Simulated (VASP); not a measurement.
Wanted: the native input for a VASP 6.6.1 run.

```yaml
Task: single point
Functional: PBE
Potentials_or_basis: VASP PAW PBE potentials, release 64 (F)
Cutoff: 600 eV
k_mesh: 21 × 21 × 21
Occupations: fermi-dirac, width 0.08 eV
Spin: no spin polarisation
Dipole_correction: no
Further_INCAR_settings: ALGO = Normal; EDIFF = 1e-06; NBANDS = 10
```

The structure of F lies in POSCAR:

```
F
1.0
    0.0000000000      1.4377491003      1.4377491003
    1.4377491003      0.0000000000      1.4377491003
    1.4377491003      1.4377491003      0.0000000000
F
1
Direct
    0.0000000000      0.0000000000      0.0000000000
```

These files were run (other wordings do the same):

INCAR

```
PREC = Accurate
ENCUT = 600
EDIFF = 1E-6
ISMEAR = -1
SIGMA = 0.08
LREAL = False
LASPH = True
NELM = 120
ALGO = Normal
ISIF = 2
LWAVE = False
LCHARG = False
GGA = PE
NBANDS = 10
GGA_COMPAT = False
```

KPOINTS

```
regular mesh
0
Gamma
  21 21 21
```

Potentials or basis: VASP PAW PBE potentials, release 64 (F).

Launch:

```console
$ cat potpaw_PBE.64/F/POTCAR > POTCAR
$ mpirun -np 1 vasp_std > vasp.out
```

Results of the run:

The pressure is 111.2 GPa. The band gap on the k mesh is zero (an odd number of electrons rules out a gap without spin polarisation).

Caveat: the cell stands under pressure; an odd number of electrons without spin polarisation forces a metal; a magnetic or distorted state may lie lower.

It took 7.8 s on 1 thread of Intel Xeon 8481C (shared host), peak memory 0.12 GiB.
